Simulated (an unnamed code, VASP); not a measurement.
Two plane-wave programs on LuSiO

The input POSCAR:

```
LuSiO
1.0
    3.7577410000      0.0000000000      0.0000000000
    0.0000000000      3.7577410000      0.0000000000
    0.0000000000      0.0000000000      8.4655920000
Lu O Si
2 2 2
Direct
    0.0000000000      0.5000000000      0.2700000000
    0.5000000000      0.0000000000      0.7300000000
    0.0000000000      0.5000000000      0.6250000000
    0.5000000000      0.0000000000      0.3750000000
    0.0000000000      0.0000000000      0.0000000000
    0.5000000000      0.5000000000      0.0000000000
```

INCAR.step1

```
SYSTEM = LuSiO
PREC = Accurate
ENCUT = 520
EDIFF = 1E-5
ISMEAR = -1
SIGMA = 0.1
LREAL = .FALSE.
LASPH = .TRUE.
NELM = 120
ALGO = Normal
ISIF = 2
LWAVE = .TRUE.
LCHARG = .FALSE.
GGA = PE
NBANDS = 44
GGA_COMPAT = .FALSE.
```

The input INCAR.step2:

```
SYSTEM = LuSiO
PREC = Accurate
ENCUT = 520
EDIFF = 1E-6
ISMEAR = -1
SIGMA = 0.1
LREAL = .FALSE.
LASPH = .TRUE.
NELM = 120
ALGO = Normal
ISIF = 2
LWAVE = .FALSE.
LCHARG = .FALSE.
GGA = PE
LHFCALC = .TRUE.
AEXX = 0.25
PRECFOCK = Normal
ISTART = 1
NBANDS = 44
GGA_COMPAT = .FALSE.
```

File KPOINTS:

```
Automatic mesh
0
G
  3 3 1
  0 0 0
```

Input for the unnamed code:

```yaml
crystal:
  lattice:
    - [3.757741, 0.0, 0.0]
    - [0.0, 3.757741, 0.0]
    - [0.0, 0.0, 8.465592]
  atoms:
    - { symbol: Lu, position: [0.0, 0.5, 0.27] }
    - { symbol: Lu, position: [0.5, 0.0, 0.73] }
    - { symbol: O, position: [0.0, 0.5, 0.625] }
    - { symbol: O, position: [0.5, 0.0, 0.375] }
    - { symbol: Si, position: [0.0, 0.0, 0.0] }
    - { symbol: Si, position: [0.5, 0.5, 0.0] }
  symmetry: { tolerance: 0.0003 }
kpoints:
  mp_grid: { grid: [3, 3, 1], shift: [0, 0, 0] }
magnetization:
  spin_polarized: false
scf:
  occupations: { method: fermi_dirac }
hamiltonian:
  pseudopotentials: { kind: paw }
  xc: pbe0
basis:
  ecutwfc: 420
  fft_grid_basis: typed
output:
  forces: true
  stress: true
  eigenvalues: true
  bader: true
  populations: true
  elf: true
  write_potential: true
  volumetric_format: npy
  dos:
    e_range: [-12, 8]
    de: 0.05
    projected: { site_lists: { Lu: [Lu], O: [O], Si: [Si] } }
    method: { smearing: { sigma: 0.1, scheme: gaussian } }
```

Alike in both runs: task single point; functional PBE0; k mesh 3 × 3 × 1; no spin polarisation.

|  | VASP | unnamed code |
| --- | --- | --- |
| version | VASP 6.6.1 | unnamed code |
| potentials or method | VASP PAW PBE potentials, release 64 (Lu, O, Si) | PAW plane waves |
| plane-wave cutoff (eV) | 520 | 420 |
| occupations | fermi-dirac, width 0.1 eV | fermi-dirac |
| valence electrons in the cell | 70 | 70 |

VASP gave:

| Item | Value |
| --- | --- |
| pressure (GPa) | -19.8 |
| traceless stress, the component that is largest in VASP (GPa) | 9.56 |
| rms of the force components (eV/Å) | 1.608 |

Task: Which values does the unnamed code return?

Result: Pressure (GPa): -19.6; traceless stress, the component that is largest in VASP (GPa): 9.40; rms of the force components (eV/Å): 1.609.

Atom by atom the forces differ by 0.006 eV/Å (rms over components). The unnamed code's warnings: filled band counts differ across k points, stress exchange threshold loose, stress scf threshold loose.

The k mesh is coarse, so the values compare programs but aren't converged. Spin-orbit coupling is off throughout.
